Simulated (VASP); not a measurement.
## W: single point with PBE

The system is W.

```
CELL_PARAMETERS angstrom
-1.58234 1.58234 1.58234
1.58234 -1.58234 1.58234
1.58234 1.58234 -1.58234
ATOMIC_POSITIONS crystal
W 0.00000 0.00000 0.00000
```

* Program: VASP 6.6.1
* Task: single point
* Functional: PBE
* Potentials or basis: VASP PAW PBE potentials, release 64 (W_sv)
* Cutoff: 500 eV
* k mesh: 14 × 14 × 14
* Occupations: gaussian, width 0.1 eV
* Spin: no spin polarisation

The pressure is 6.6 GPa and the band gap on the k mesh is zero (bands 7 and 8 overlap by 6.40 eV).

Levels at points of the mesh, in eV from the Fermi level:
| k point | band 5 | band 6 | band 7 | band 8 | band 9 | band 10 |
| --- | --- | --- | --- | --- | --- | --- |
| (0.00, 0.00, 0.00) | -9.73 | -1.33 | -1.33 | -1.33 | 2.16 | 2.16 |
| (0.50, 0.00, 0.00) | -6.38 | -3.67 | 0.58 | 2.05 | 3.03 | 6.05 |
| (0.50, 0.50, 0.50) | -5.93 | -5.93 | 5.06 | 5.06 | 5.06 | 8.15 |

It took 11 s on 1 thread of Intel Xeon 8481C, on a shared host, peak memory 0.14 GiB.

Caveat: the cell stands under pressure; spin-orbit coupling is left out, which moves the levels of the heavy elements.
